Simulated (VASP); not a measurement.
# Pt (Fm-3m) in VASP: relaxation of cell and atoms with PBE

Aim: the relaxation of cell and atoms of Pt with PBE.

Everything below comes from runs of VASP 6.6.1. Logs are shortened: lines on timing, memory, paths and dates and some standing lists are left out, and cuts for length are marked.

### 1 The cell of the first run

Symmetry: Fm-3m, No. 225, cubic system. The conventional cell has a = 3.970 Å, b = 3.970 Å, c = 3.970 Å, α = 90.00°, β = 90.00°, γ = 90.00°. Pt (site symmetry m-3m) has 12 Pt at 2.81 Å within 3.7 Å.

### 2 Relaxation of cell and atoms, PBE

The input, INCAR:

```
SYSTEM = Pt
PREC     = Accurate       ! precision mode
ENCUT    = 500            ! plane-wave cutoff, eV
EDIFF    = 1E-7           ! SCF threshold, eV
ISMEAR   = -1             ! smearing method
SIGMA    = 0.15           ! smearing width, eV
LREAL    = .FALSE.        ! projectors in reciprocal space
LASPH    = .TRUE.         ! aspherical terms in the spheres
NELM     = 120            ! most SCF steps
ALGO     = Normal         ! electronic algorithm
ISIF     = 3              ! what is computed and relaxed
LWAVE    = .FALSE.        ! write WAVECAR
LCHARG   = .FALSE.        ! write CHGCAR
GGA      = PE             ! functional
IBRION   = 2              ! ionic algorithm
NSW      = 80             ! ionic steps
EDIFFG   = -0.001         ! ionic threshold
GGA_COMPAT= .FALSE.      
NELMIN   = 4
```

The input, KPOINTS:

```
regular mesh
0
G
  18 18 18
  0 0 0
```

The input, POSCAR:

```
Pt
1.0
    0.0000000000      1.9850570445      1.9850570445
    1.9850570445      0.0000000000      1.9850570445
    1.9850570445      1.9850570445      0.0000000000
Pt
1
Direct
    0.0000000000      0.0000000000      0.0000000000
```

Potentials or basis: VASP PAW PBE potentials, release 64 (Pt).

Command:

```sh
cat potpaw_PBE.64/Pt/POTCAR > POTCAR
mpirun -np 1 vasp_std > vasp.out
```

OUTCAR:

```text
SYSTEM = Pt
   PREC = Accurate
   ENCUT = 500
   EDIFF = 1E-7
   ISMEAR = -1
   LREAL = .FALSE.
   LASPH = .TRUE.
   NELM = 120
   ISIF = 3
   GGA = PE
   IBRION = 2
   NSW = 80
   EDIFFG = -0.001
   NELMIN = 4

 ion  position               nearest neighbor table
   1  0.000  0.000  0.000-

  LATTYP: Found a face centered cubic cell.
 ALAT       =     3.9701140890

  Lattice vectors:

 A1 = (   0.0000000000,   1.9850570445,   1.9850570445)
 A2 = (   1.9850570445,   0.0000000000,   1.9850570445)
 A3 = (   1.9850570445,   1.9850570445,   0.0000000000)

Analysis of symmetry for initial positions (statically):
=====================================================================
 Subroutine PRICEL returns:
 Original cell was already a primitive cell.

 Routine SETGRP: Setting up the symmetry group for a
 face centered cubic supercell.

 Subroutine GETGRP returns: Found 48 space group operations
 (whereof 48 operations were pure point group operations)
 out of a pool of 48 trial point group operations.

The static configuration has the point symmetry O_h .

Analysis of symmetry for dynamics (positions and initial velocities):
=====================================================================
 Subroutine PRICEL returns:
 Original cell was already a primitive cell.

 Routine SETGRP: Setting up the symmetry group for a
 face centered cubic supercell.

 Subroutine GETGRP returns: Found 48 space group operations
 (whereof 48 operations were pure point group operations)
 out of a pool of 48 trial point group operations.

The dynamic configuration has the point symmetry O_h .

 Subroutine INISYM returns: Found 48 space group operations
 (whereof 48 operations are pure point group operations),
 and found     1 'primitive' translations

----------------------------------------------------------------------------------------

                                     Primitive cell

  volume of cell :      15.6440

  direct lattice vectors                    reciprocal lattice vectors
     0.000000000  1.985057044  1.985057044    -0.251881930  0.251881930  0.251881930
     1.985057044  0.000000000  1.985057044     0.251881930 -0.251881930  0.251881930
     1.985057044  1.985057044  0.000000000     0.251881930  0.251881930 -0.251881930

  length of vectors
     2.807294594  2.807294594  2.807294594     0.436272301  0.436272301  0.436272301

  position of ions in fractional coordinates (direct lattice)
     0.000000000  0.000000000  0.000000000

  ion indices of the primitive-cell ions
   primitive index   ion index
                 1           1

----------------------------------------------------------------------------------------

 KPOINTS: regular mesh

Automatic generation of k-mesh.
 Grid dimensions read from file:
 generate k-points for:   18   18   18

 Generating k-lattice:

  Cartesian coordinates                     Fractional coordinates (reciprocal lattice)
    -0.013993441  0.013993441  0.013993441     0.055555556  0.000000000  0.000000000
     0.013993441 -0.013993441  0.013993441     0.000000000  0.055555556  0.000000000
     0.013993441  0.013993441 -0.013993441     0.000000000  0.000000000  0.055555556

  Length of vectors
     0.024237350  0.024237350  0.024237350

  Shift w.r.t. Gamma in fractional coordinates (k-lattice)
     0.000000000  0.000000000  0.000000000

 Subroutine IBZKPT returns following result:
 ===========================================

 Found    195 irreducible k-points:

 Following reciprocal coordinates:
            Coordinates               Weight
  0.000000  0.000000  0.000000      1.000000
  0.055556  0.000000  0.000000      8.000000
  0.111111  0.000000  0.000000      8.000000
  0.166667  0.000000  0.000000      8.000000
  0.222222  0.000000  0.000000      8.000000
  0.277778  0.000000  0.000000      8.000000
[... 16 lines left out ...]
 -0.277778  0.055556  0.000000     24.000000
 -0.222222  0.055556  0.000000     24.000000
 [... further k-points ...]
   k-points           NKPTS =    195   k-points in BZ     NKDIM =    195   number of bands    NBANDS=      9
   number of dos      NEDOS =    301   number of ions     NIONS =      1
   total plane-waves  NPLWV =   8000
   dimension x,y,z NGX =    20 NGY =   20 NGZ =   20
   dimension x,y,z NGXF=    40 NGYF=   40 NGZF=   40
   ions per type =               1
   NGX,Y,Z   is equivalent  to a cutoff of  11.84, 11.84, 11.84 a.u.
   NGXF,Y,Z  is equivalent  to a cutoff of  23.69, 23.69, 23.69 a.u.
 SYSTEM =  Pt
   PREC   = accura    normal or accurate (medium, high low for compatibility)
   ISTART =      0    job   : 0-new  1-cont  2-samecut
   ICHARG =      2    charge: 1-file 2-atom 10-const
   ISPIN  =      1    spin polarized calculation?
   LNONCOLLINEAR =      F non collinear calculations
   LSORBIT =      F    spin-orbit coupling
   LASPH  =      T    aspherical Exc in radial PAW
   ENCUT  =  500.0 eV  36.75 Ry    6.06 a.u.   5.12  5.12  5.12*2*pi/ulx,y,z
   NELM   =    120;   NELMIN=  4; NELMDL= -5     # of ELM steps
   EDIFF  = 0.1E-06   stopping-criterion for ELM
   LREAL  =      F    real-space projection
   EDIFFG = -.1E-02   stopping-criterion for IOM
   NSW    =     80    number of steps for IOM
   IBRION =      2    ionic relax: 0-MD 1-quasi-New 2-CG
   NFREE  =      1    steps in history (QN), initial steepest desc. (CG)
   ISIF   =      3    stress and relaxation
   ISYM   =      2    0-nonsym 1-usesym 2-fastsym
   POTIM  = 0.5000    time-step for ionic-motion
   TEBEG  =    0.0;   TEEND  =   0.0 temperature during run
   PSTRESS=    0.0 pullay stress
   NELECT =      10.0000    total number of electrons
   NUPDOWN=      -1.0000    fix difference up-down
   EMIN   =  10.00;   EMAX   =-10.00  energy-range for DOS
   EFERMI =   0.00;   METHOD = LEGACY
   ISMEAR =    -1;   SIGMA  =   0.15  broadening in eV -4-tet -1-fermi 0-gaus
   EFERMI_NEDOS =   21; number of points for ismear=-14 and -15
   IALGO  =     38    algorithm
   IMIX   =      4    mixing-type and parameters
     AMIX     =   0.40;   BMIX     =  1.00
     AMIX_MAG =   1.60;   BMIX_MAG =  1.00
  volume/ion in A,a.u.               =      15.64       105.57
  Fermi-wavevector in a.u.,A,eV,Ry     =   1.410236  2.664960 27.058804  1.988766
  Thomas-Fermi vector in A             =   2.532211
   LORBIT       =      0    0 simple, 1 ext, 2 COOP (PROOUT), +10 PAW based schemes
   GGA     = PE    functional components
   LHFCALC =     F    Hartree Fock is set to
   AEXX    =    0.0000 exact exchange contribution
   IVDW    =     0    specifies the selected vdW correction
   LEPSILON=     F    determine dielectric tensor
   LRPA    =     F    only Hartree local field effects (RPA)
 conjugate gradient relaxation of ions
 non-spin polarized calculation
  energy-cutoff  :      500.00
  volume of cell :       15.64
 maximum number of plane-waves:       411
   NGX = 11   NGY = 11   NGZ = 11

--------------------------------------- Ionic step        1  -------------------------------------------

 number of electron      10.0000002 magnetization

 Free energy of the ion-electron system (eV)
  ---------------------------------------------------
  ext. energy  EPLUGINS =         0.00000000
  ---------------------------------------------------
  free energy    TOTEN  =        -6.16165848 eV

  energy without entropy =       -6.04598194  energy(sigma->0) =       -6.10382021

------------------------ aborting loop because EDIFF is reached ----------------------------------------

  FORCE on cell =-STRESS in cart. coord.  units (eV):
  Direction    XX          YY          ZZ          XY          YZ          ZX
  --------------------------------------------------------------------------------------
  -------------------------------------------------------------------------------------
  Total        0.0300293      0.0300293      0.0300293      0.0000000      0.0000000     -0.0000000
  in kB        3.0754414      3.0754414      3.0754414      0.0000000      0.0000000     -0.0000000
  external PRESSURE =       3.0754414 kB  Pullay stress =       0.0000000 kB
[... 90 lines left out ...]
  energy  without entropy=       -6.0458521649  energy(sigma->0) =       -6.10376388

--------------------------------------- Ionic step        4  -------------------------------------------

 number of electron      10.0000002 magnetization

 Free energy of the ion-electron system (eV)
  ---------------------------------------------------
  ext. energy  EPLUGINS =         0.00000000
  ---------------------------------------------------
  free energy    TOTEN  =        -6.16167565 eV

  energy without entropy =       -6.04584675  energy(sigma->0) =       -6.10376120

 E-fermi :  10.5722     XC(G=0): -13.2642

 val. band max:       10.5674587252   @ k =  -0.4444   0.2778   0.0556
 cond. band min:      10.5726066571   @ k =   0.5000   0.2778   0.0556
 fundamental gap:      0.0051479319
 Fermi energy:        10.5721713382

 k-point     1 :       0.0000    0.0000    0.0000
  band No.  band energies     occupation
      1       0.7546      2.00000
      2       6.9912      2.00000
      3       6.9912      2.00000
      4       6.9912      2.00000
      5       9.0129      1.99994
      6       9.0129      1.99994
      7      25.2914      0.00000
      8      30.0407      0.00000
      9      30.0407      0.00000
[... 265 lines left out ...]
 k-point    24 :      -0.2222    0.0556    0.0000
  band No.  band energies     occupation
      1       2.7398      2.00000
      2       6.5312      2.00000
      3       7.3624      2.00000
      4       7.4258      2.00000
      5       8.8388      1.99998
      6       9.4760      1.99866
      7      24.0217      0.00000
      8      27.0178      0.00000
      9      31.2193      0.00000

 [... further k-points ...]

------------------------ aborting loop because EDIFF is reached ----------------------------------------

  FORCE on cell =-STRESS in cart. coord.  units (eV):
  Direction    XX          YY          ZZ          XY          YZ          ZX
  --------------------------------------------------------------------------------------
  -------------------------------------------------------------------------------------
  Total        0.0007198      0.0007198      0.0007198      0.0000000      0.0000000      0.0000000
  in kB        0.0736243      0.0736243      0.0736243      0.0000000      0.0000000      0.0000000
  external PRESSURE =       0.0736243 kB  Pullay stress =       0.0000000 kB
[... 16 lines left out ...]
  FREE ENERGIE OF THE ION-ELECTRON SYSTEM (eV)
  ---------------------------------------------------
  free  energy   TOTEN  =        -6.1616756456 eV

  energy  without entropy=       -6.0458467500  energy(sigma->0) =       -6.10376120

 reached required accuracy - stopping structural energy minimisation
```

Run time: 69 s. Hardware: 1 thread of Intel Xeon 8481C, shared host; peak memory 0.15 GiB.

What came out:

```yaml
Free_energy: -6.1617 eV
Relaxed_volume: 15.66 Å³/atom
Relaxed_cell: a = 2.808 Å, b = 2.808 Å, c = 2.808 Å, α = 60.00°, β = 60.00°, γ = 60.00°
Space_group_after_relaxing_to_0.1_Å: Fm-3m (No. 225)
Energy_gained_by_relaxing: 0.0 meV/atom
Ionic_steps: 4
Pressure_after_relaxing: 0.0 GPa
Band_gap_on_the_k_mesh: zero (bands 5 and 6 overlap by 2.09 eV)
```

Final structure:
```
CELL_PARAMETERS angstrom
0.00000 1.98587 1.98587
1.98587 0.00000 1.98587
1.98587 1.98587 0.00000
ATOMIC_POSITIONS crystal
Pt 0.00000 0.00000 0.00000
```

Levels at points of the mesh, in eV from the Fermi level:
```csv
k point,band 1,band 2,band 3,band 4,band 5,band 6,band 7,band 8,band 9
"(0.00, 0.00, 0.00)",-9.82,-3.58,-3.58,-3.58,-1.56,-1.56,14.72,19.47,19.47
"(0.50, 0.00, 0.00)",-6.96,-3.64,-3.64,-0.34,0.01,0.01,5.54,14.27,18.70
"(0.50, 0.50, 0.00)",-6.69,-6.25,-0.03,0.43,0.43,1.83,8.46,11.25,11.25
```

Caveat: spin-orbit coupling is left out, which moves the levels of the heavy elements.
